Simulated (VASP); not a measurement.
# Au in VASP: single point with PBE

Aim: the single point of Au with PBE.

Everything below comes from runs of VASP 6.6.1. Logs are shortened: lines on timing, memory, paths and dates and some standing lists are left out, and cuts for length are marked.

## Step 1: The cell of the first run

The cell holds a sublattice, 3 atoms: a = 3.981 Å, b = 3.981 Å, c = 4.959 Å, α = 113.67°, β = 113.67°, γ = 90.00°.

## Step 2: Single point, PBE

INCAR

```
ALGO = Normal ; EDIFF = 1E-6
ENCUT = 400 ; GGA = PE
GGA_COMPAT = F ; ISIF = 2
ISMEAR = 0 ; LASPH = T
LCHARG = F ; LREAL = F
LWAVE = F ; NBANDS = 24
NELM = 120 ; PREC = Accurate
SIGMA = 0.1
```

KPOINTS

```
k-points
0
Gamma
  10 10 10
```

POSCAR

```
Au
1.0
    3.9812555400      0.0000000000      0.0000000000
    0.0000000000      3.9812555400      0.0000000000
   -1.9906277700     -1.9906277700      4.0820992900
Au
3
Direct
    0.2500000000      0.7500000000      0.5000000000
    0.7500000000      0.2500000000      0.5000000000
    0.5000000000      0.5000000000      0.0000000000
```

Potentials or basis: VASP PAW PBE potentials, release 64 (Au).

Command:

```bash
> cat potpaw_PBE.64/Au/POTCAR > POTCAR
> mpirun -np 1 vasp_std > vasp.out
```

OUTCAR:

```text
EDIFF = 1E-6
   ENCUT = 400
   GGA = PE
   ISIF = 2
   ISMEAR = 0
   LASPH = T
   LREAL = F
   NELM = 120
   PREC = Accurate

 ion  position               nearest neighbor table
   1  0.250  0.750  0.500-   2 2.82   2 2.82   2 2.82   2 2.82   3 2.85   3 2.85   3 2.85   3 2.85

   2  0.750  0.250  0.500-   1 2.82   1 2.82   1 2.82   1 2.82   3 2.85   3 2.85   3 2.85   3 2.85

   3  0.500  0.500  0.000-   1 2.85   2 2.85   1 2.85   2 2.85   1 2.85   2 2.85   1 2.85   2 2.85

  LATTYP: Found a body centered tetragonal cell.
 ALAT       =     3.9812555400
 C/A-ratio  =     2.0506592702

  Lattice vectors:

 A1 = (   1.9906277700,  -1.9906277700,  -4.0820992900)
 A2 = (  -1.9906277700,   1.9906277700,  -4.0820992900)
 A3 = (   1.9906277700,   1.9906277700,   4.0820992900)

Analysis of symmetry for initial positions (statically):
=====================================================================
 Subroutine PRICEL returns:
 Original cell was already a primitive cell.

 Routine SETGRP: Setting up the symmetry group for a
 body centered tetragonal supercell.

 Subroutine GETGRP returns: Found 16 space group operations
 (whereof 16 operations were pure point group operations)
 out of a pool of 16 trial point group operations.

The static configuration has the point symmetry D_4h.

Analysis of symmetry for dynamics (positions and initial velocities):
=====================================================================
 Subroutine PRICEL returns:
 Original cell was already a primitive cell.

 Routine SETGRP: Setting up the symmetry group for a
 body centered tetragonal supercell.

 Subroutine GETGRP returns: Found 16 space group operations
 (whereof 16 operations were pure point group operations)
 out of a pool of 16 trial point group operations.

The dynamic configuration has the point symmetry D_4h.

 Subroutine INISYM returns: Found 16 space group operations
 (whereof 16 operations are pure point group operations),
 and found     1 'primitive' translations

----------------------------------------------------------------------------------------

                                     Primitive cell

  volume of cell :      64.7029

  direct lattice vectors                    reciprocal lattice vectors
     3.981255540  0.000000000  0.000000000     0.251177045  0.000000000  0.122485997
     0.000000000  3.981255540  0.000000000     0.000000000  0.251177045  0.122485997
    -1.990627770 -1.990627770  4.082099290     0.000000000  0.000000000  0.244971993

  length of vectors
     3.981255540  3.981255540  4.958702698     0.279450760  0.279450760  0.244971993

  position of ions in fractional coordinates (direct lattice)
     0.250000000  0.750000000  0.500000000
     0.750000000  0.250000000  0.500000000
     0.500000000  0.500000000  0.000000000

  ion indices of the primitive-cell ions
   primitive index   ion index
                 1           1
                 2           2
                 3           3

----------------------------------------------------------------------------------------

 KPOINTS: k-points

Automatic generation of k-mesh.
 Grid dimensions read from file:
 generate k-points for:   10   10   10

 Generating k-lattice:

  Cartesian coordinates                     Fractional coordinates (reciprocal lattice)
     0.025117704  0.000000000  0.012248600     0.100000000  0.000000000  0.000000000
     0.000000000  0.025117704  0.012248600     0.000000000  0.100000000  0.000000000
     0.000000000  0.000000000  0.024497199     0.000000000  0.000000000  0.100000000

  Length of vectors
     0.027945076  0.027945076  0.024497199

  Shift w.r.t. Gamma in fractional coordinates (k-lattice)
     0.000000000  0.000000000  0.000000000

 Subroutine IBZKPT returns following result:
 ===========================================

 Found    102 irreducible k-points:

 Following reciprocal coordinates:
            Coordinates               Weight
  0.000000  0.000000  0.000000      1.000000
  0.100000  0.000000 -0.000000      8.000000
  0.200000  0.000000 -0.000000      8.000000
  0.300000  0.000000 -0.000000      8.000000
  0.400000  0.000000 -0.000000      8.000000
  0.500000  0.000000 -0.000000      4.000000
[... 16 lines left out ...]
  0.300000  0.300000 -0.000000      8.000000
  0.400000  0.300000 -0.000000     16.000000
 [... further k-points ...]
   k-points           NKPTS =    102   k-points in BZ     NKDIM =    102   number of bands    NBANDS=     24
   number of dos      NEDOS =    301   number of ions     NIONS =      3
   total plane-waves  NPLWV =  25088
   dimension x,y,z NGX =    28 NGY =   28 NGZ =   32
   dimension x,y,z NGXF=    56 NGYF=   56 NGZF=   64
   ions per type =               3
   NGX,Y,Z   is equivalent  to a cutoff of  11.69, 11.69, 10.73 a.u.
   NGXF,Y,Z  is equivalent  to a cutoff of  23.38, 23.38, 21.46 a.u.
 SYSTEM =  unknown system
   PREC   = accura    normal or accurate (medium, high low for compatibility)
   ISTART =      0    job   : 0-new  1-cont  2-samecut
   ICHARG =      2    charge: 1-file 2-atom 10-const
   ISPIN  =      1    spin polarized calculation?
   LNONCOLLINEAR =      F non collinear calculations
   LSORBIT =      F    spin-orbit coupling
   LASPH  =      T    aspherical Exc in radial PAW
   ENCUT  =  400.0 eV  29.40 Ry    5.42 a.u.   6.49  6.49  8.09*2*pi/ulx,y,z
   NELM   =    120;   NELMIN=  2; NELMDL= -5     # of ELM steps
   EDIFF  = 0.1E-05   stopping-criterion for ELM
   LREAL  =      F    real-space projection
   EDIFFG = 0.1E-04   stopping-criterion for IOM
   NSW    =      0    number of steps for IOM
   IBRION =     -1    ionic relax: 0-MD 1-quasi-New 2-CG
   NFREE  =      0    steps in history (QN), initial steepest desc. (CG)
   ISIF   =      2    stress and relaxation
   ISYM   =      2    0-nonsym 1-usesym 2-fastsym
   POTIM  = 0.5000    time-step for ionic-motion
   TEBEG  =    0.0;   TEEND  =   0.0 temperature during run
   PSTRESS=    0.0 pullay stress
   NELECT =      33.0000    total number of electrons
   NUPDOWN=      -1.0000    fix difference up-down
   EMIN   =  10.00;   EMAX   =-10.00  energy-range for DOS
   EFERMI =   0.00;   METHOD = LEGACY
   ISMEAR =     0;   SIGMA  =   0.10  broadening in eV -4-tet -1-fermi 0-gaus
   EFERMI_NEDOS =   21; number of points for ismear=-14 and -15
   IALGO  =     38    algorithm
   IMIX   =      4    mixing-type and parameters
     AMIX     =   0.40;   BMIX     =  1.00
     AMIX_MAG =   1.60;   BMIX_MAG =  1.00
  volume/ion in A,a.u.               =      21.57       145.55
  Fermi-wavevector in a.u.,A,eV,Ry     =   1.307991  2.471746 23.277415  1.710842
  Thomas-Fermi vector in A             =   2.438689
   LORBIT       =      0    0 simple, 1 ext, 2 COOP (PROOUT), +10 PAW based schemes
   GGA     = PE    functional components
   LHFCALC =     F    Hartree Fock is set to
   AEXX    =    0.0000 exact exchange contribution
   IVDW    =     0    specifies the selected vdW correction
   LEPSILON=     F    determine dielectric tensor
   LRPA    =     F    only Hartree local field effects (RPA)
 non-spin polarized calculation
 Gauss-broadening in eV      SIGMA  =   0.10
  energy-cutoff  :      400.00
  volume of cell :       64.70
 maximum number of plane-waves:      1210
 NGX is ok and might be reduce to    28
   NGX = 13   NGY = 13   NGZ = 17

 number of electron      33.0000002 magnetization

 Free energy of the ion-electron system (eV)
  ---------------------------------------------------
  ext. energy  EPLUGINS =         0.00000000
  ---------------------------------------------------
  free energy    TOTEN  =        -9.23761937 eV

  energy without entropy =       -9.23196605  energy(sigma->0) =       -9.23479271

 E-fermi :   5.8724     XC(G=0): -11.1017

 val. band max:        5.8675740718   @ k =   0.2000   0.0000   0.2000
 cond. band min:       5.8744134253   @ k =   0.3000   0.1000   0.1000
 fundamental gap:      0.0068393535
 Fermi energy:         5.8723628518

 k-point     1 :       0.0000    0.0000    0.0000
  band No.  band energies     occupation
      1      -2.0444      2.00000
      2       0.3548      2.00000
      3       0.5582      2.00000
      4       0.6110      2.00000
      5       1.7137      2.00000
      6       1.7137      2.00000
[... 16 lines left out ...]
     23      15.4321      0.00000
     24      15.6435      0.00000

 k-point     2 :       0.1000    0.0000   -0.0000
  band No.  band energies     occupation
      1      -1.9077      2.00000
      2       0.4238      2.00000
      3       0.5966      2.00000
      4       0.7000      2.00000
      5       1.5390      2.00000
      6       1.5489      2.00000
[... 16 lines left out ...]
     23      15.6253      0.00000
     24      15.8964      0.00000

 k-point     3 :       0.2000    0.0000   -0.0000
  band No.  band energies     occupation
      1      -1.5127      2.00000
      2       0.6266      2.00000
      3       0.7262      2.00000
      4       0.9161      2.00000
      5       1.3682      2.00000
      6       1.3844      2.00000
[... 16 lines left out ...]
     23      16.1528      0.00000
     24      16.1960      0.00000

 k-point     4 :       0.3000    0.0000   -0.0000
  band No.  band energies     occupation
      1      -0.9175      2.00000
      2       0.8861      2.00000
      3       0.9377      2.00000
      4       1.1840      2.00000
      5       1.2474      2.00000
      6       1.3844      2.00000
[... 16 lines left out ...]
     23      16.6925      0.00000
     24      16.7528      0.00000

 k-point     5 :       0.4000    0.0000   -0.0000
  band No.  band energies     occupation
      1      -0.2834      2.00000
      2       0.9899      2.00000
      3       1.0808      2.00000
      4       1.4102      2.00000
      5       1.4534      2.00000
      6       1.5697      2.00000
[... 451 lines left out ...]
 k-point    22 :      -0.2000    0.2000    0.0000
  band No.  band energies     occupation
      1      -1.2187      2.00000
      2       0.7816      2.00000
      3       1.0710      2.00000
      4       1.1218      2.00000
      5       1.2926      2.00000
      6       1.4565      2.00000
[... 16 lines left out ...]
     23      14.9362      0.00000
     24      18.4926      0.00000

 k-point    23 :       0.3000    0.3000   -0.0000
  band No.  band energies     occupation
      1      -0.1964      2.00000
      2       0.5070      2.00000
      3       1.0884      2.00000
      4       1.1031      2.00000
      5       1.6382      2.00000
      6       1.8327      2.00000
[... 16 lines left out ...]
     23      17.2412      0.00000
     24      19.5505      0.00000

 k-point    24 :       0.4000    0.3000   -0.0000
  band No.  band energies     occupation
      1       0.0256      2.00000
      2       0.4511      2.00000
      3       0.9892      2.00000
      4       1.1266      2.00000
      5       1.6797      2.00000
      6       1.8995      2.00000
[... 16 lines left out ...]
     23      16.3825      0.00000
     24      19.1896      0.00000

 [... further k-points ...]

------------------------ aborting loop because EDIFF is reached ----------------------------------------

  FORCE on cell =-STRESS in cart. coord.  units (eV):
  Direction    XX          YY          ZZ          XY          YZ          ZX
  --------------------------------------------------------------------------------------
  -------------------------------------------------------------------------------------
  Total       -0.4566446     -0.4566446     -0.6435041      0.0000000      0.0000000      0.0000000
  in kB      -11.3074650    -11.3074650    -15.9344913      0.0000000      0.0000000      0.0000000
  external PRESSURE =     -12.8498071 kB  Pullay stress =       0.0000000 kB

 VOLUME and BASIS-vectors are now :
 -----------------------------------------------------------------------------
  energy-cutoff  :      400.00
  volume of cell :       64.70
      direct lattice vectors                 reciprocal lattice vectors
     3.981255540  0.000000000  0.000000000     0.251177045  0.000000000  0.122485997
     0.000000000  3.981255540  0.000000000     0.000000000  0.251177045  0.122485997
    -1.990627770 -1.990627770  4.082099290     0.000000000  0.000000000  0.244971993

 POSITION                                       TOTAL-FORCE (eV/Angst)
 -----------------------------------------------------------------------------------
      0.00000      1.99063      2.04105         0.000000     -0.000000      0.000000
      1.99063      0.00000      2.04105        -0.000000      0.000000     -0.000000
      1.99063      1.99063      0.00000        -0.000000      0.000000      0.000000
 -----------------------------------------------------------------------------------
    total drift:                                0.000000      0.000000      0.000000

  FREE ENERGIE OF THE ION-ELECTRON SYSTEM (eV)
  ---------------------------------------------------
  free  energy   TOTEN  =        -9.2376193673 eV

  energy  without entropy=       -9.2319660519  energy(sigma->0) =       -9.23479271
```

It took 55 s on 1 thread of AMD EPYC 7R13 (Zen 3), shared host; peak memory 0.19 GiB.

Results:

```
Free energy            : -9.2376 eV
Pressure               : -1.3 GPa
Band gap on the k mesh : zero (an odd number of electrons rules out a gap without spin polarisation)
```

Caveat: spin-orbit coupling is left out, which moves the levels of the heavy elements.
